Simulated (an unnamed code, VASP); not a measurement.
# One calculation of Si, two programs

The input POSCAR:

```
Si
1.0
    0.1060954080      2.7193295478      2.7193295478
    2.7193295478      0.1060954080      2.7193295478
    2.7193295478      2.7193295478      0.1060954080
Si
2
Direct
    0.0026859547      0.0026859547      0.0026859547
    0.2473140453      0.2473140453      0.2473140453
```

The input INCAR.step1:

```
SYSTEM = Si
ALGO     = Normal         ! electronic algorithm
EDIFF    = 1E-4           ! SCF threshold, eV
ENCUT    = 520            ! plane-wave cutoff, eV
GGA      = PE             ! functional
ISMEAR   = -1             ! smearing method
LASPH    = .TRUE.         ! aspherical terms in the spheres
LCHARG   = .FALSE.        ! write CHGCAR
LREAL    = .FALSE.        ! projectors in reciprocal space
LWAVE    = .TRUE.         ! write WAVECAR
NBANDS   = 11             ! bands
NELM     = 80             ! most SCF steps
PREC     = Accurate       ! precision mode
SIGMA    = 0.02           ! smearing width, eV
```

Contents of INCAR.step2:

```
SYSTEM = Si
ALGO     = Normal         ! electronic algorithm
EDIFF    = 1E-7           ! SCF threshold, eV
ENCUT    = 520            ! plane-wave cutoff, eV
ISIF     = 2              ! what is computed and relaxed
ISMEAR   = -1             ! smearing method
ISTART   = 1            
LASPH    = .TRUE.         ! aspherical terms in the spheres
LCHARG   = .FALSE.        ! write CHGCAR
LMIXTAU  = .TRUE.       
LREAL    = .FALSE.        ! projectors in reciprocal space
LWAVE    = .FALSE.        ! write WAVECAR
METAGGA  = R2SCAN         ! meta-GGA
NBANDS   = 11             ! bands
NELM     = 80             ! most SCF steps
PREC     = Accurate       ! precision mode
SIGMA    = 0.02           ! smearing width, eV
```

Contents of KPOINTS:

```
k-points
0
G
  8 8 8
  0 0 0
```

Input for the unnamed code:

```yaml
crystal:
  lattice:
    - [0.106095408, 2.7193295478, 2.7193295478]
    - [2.7193295478, 0.106095408, 2.7193295478]
    - [2.7193295478, 2.7193295478, 0.106095408]
  atoms:
    - { symbol: Si, position: [0.0026859547, 0.0026859547, 0.0026859547] }
    - { symbol: Si, position: [0.2473140453, 0.2473140453, 0.2473140453] }
kpoints:
  mp_grid: { grid: [8, 8, 8] }
  band_path:
    path:
      - [0.0, 0.0, 0.0]
      - [0.5, 0.0, 0.5]
      - [0.625, 0.25, 0.625]
      - [0.375, 0.375, 0.75]
      - [0.5, 0.5, 0.5]
      - [0.5, 0.25, 0.75]
      - [0.0, 0.5, 0.5]
    npoints: 1
hamiltonian:
  xc: r2scan
scf:
  occupations: { method: fermi_dirac, width: 0.02 }
  n_extra_bands: 4
output:
  forces: true
  stress: true
  eigenvalues: true
```

Change from the starting cell: epitaxial_111 strain -4.0%.

Alike in both runs: task single point; functional r2SCAN; k mesh 8 × 8 × 8; occupations fermi-dirac, width 0.02 eV; no spin polarisation.

|  | VASP | unnamed code |
| --- | --- | --- |
| version | VASP 6.6.1 | unnamed code |
| potentials or method | VASP PAW PBE potentials, release 64 (Si) | plane waves, PAW |
| plane-wave cutoff (eV) | 520 | 500 |
| valence electrons in the cell | 8 | 8 |

|  | VASP | unnamed code | unnamed code less VASP |
| --- | --- | --- | --- |
| pressure (GPa) | 6.7 | 6.9 | +0.26 |
| traceless stress, the component that is largest in VASP (GPa) | -3.51 | -3.47 | +0.039 |
| rms of the force components (eV/Å) | 0.006 | 0.003 | -0.0034 |

VASP's potentials were made for PBE, not for r2SCAN. Atom by atom the forces differ by 0.003 eV/Å (rms over components).

Run times:

|  | unnamed code | VASP |
| --- | --- | --- |
| wall time | 1.7 s | not given |
| run on | 2 threads | 1 core |
| processor | AMD EPYC 7R13 (Zen 3) | Intel Xeon Platinum 8124M (Skylake/Cascade Lake) |
| launch command | `dft run input.yaml --threads 2 --pin off --max-ram 20275MiB --backend cpu --events-out ev --progress --plain --runs-dir out` | `mpirun -np 1 vasp_std > vasp.out` |

Each run was timed once on a host shared with other jobs, which can slow it. A run may also have computed things that aren't shown. The unnamed code was a development build. These times show the scale of the cost.
